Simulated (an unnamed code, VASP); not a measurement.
Ge in VASP and in the unnamed code

```
Ge
1.0
    -3.99565    0.00000    0.00000
    -1.99782   -3.46033    0.00000
     0.00000    0.00000   13.20542
Ge
8
Direct
  0.66667 0.66667 0.03149
  0.66667 0.66667 0.53149
  0.33333 0.33333 0.28149
  0.33333 0.33333 0.78149
  0.66667 0.66667 0.21851
  0.66667 0.66667 0.71851
  0.33333 0.33333 0.46851
  0.33333 0.33333 0.96851
```

Alike in both runs: task single point; functional r2SCAN; k mesh 10 × 10 × 3; occupations gaussian, width 0.03 eV; no spin polarisation.

```csv
,VASP,unnamed code
version,VASP 6.6.1,unnamed code
potentials or method,"VASP PAW PBE potentials, release 64 (Ge_d)","scalar-relativistic, plane waves, PAW"
plane-wave cutoff (eV),520,500
valence electrons in the cell,112,112
```

```csv
,VASP,unnamed code,unnamed code less VASP
gap on the k mesh at the Fermi level (eV),0.08,0.10,+0.021
least direct gap on the mesh (eV),0.08,0.10,+0.021
pressure (GPa),0.0,0.0,-0.05
rms of the force components (eV/Å),0.004,0.001,-0.0026
```

VASP's potentials were made for PBE, not for r2SCAN. Atom by atom the forces differ by 0.005 eV/Å (rms over components).

Cost of the runs:

- unnamed code: 9.4 s of wall time on 2 threads of an Intel Xeon 6975P-C (Granite Rapids), started by `dft run input.yaml --threads 2 --pin off --max-ram 5120MiB --backend cpu --events-out ev --progress --plain --runs-dir out`.

Each run was timed once on a shared host, so it is rough. A time includes anything else that the run computed. The unnamed code was a development build.
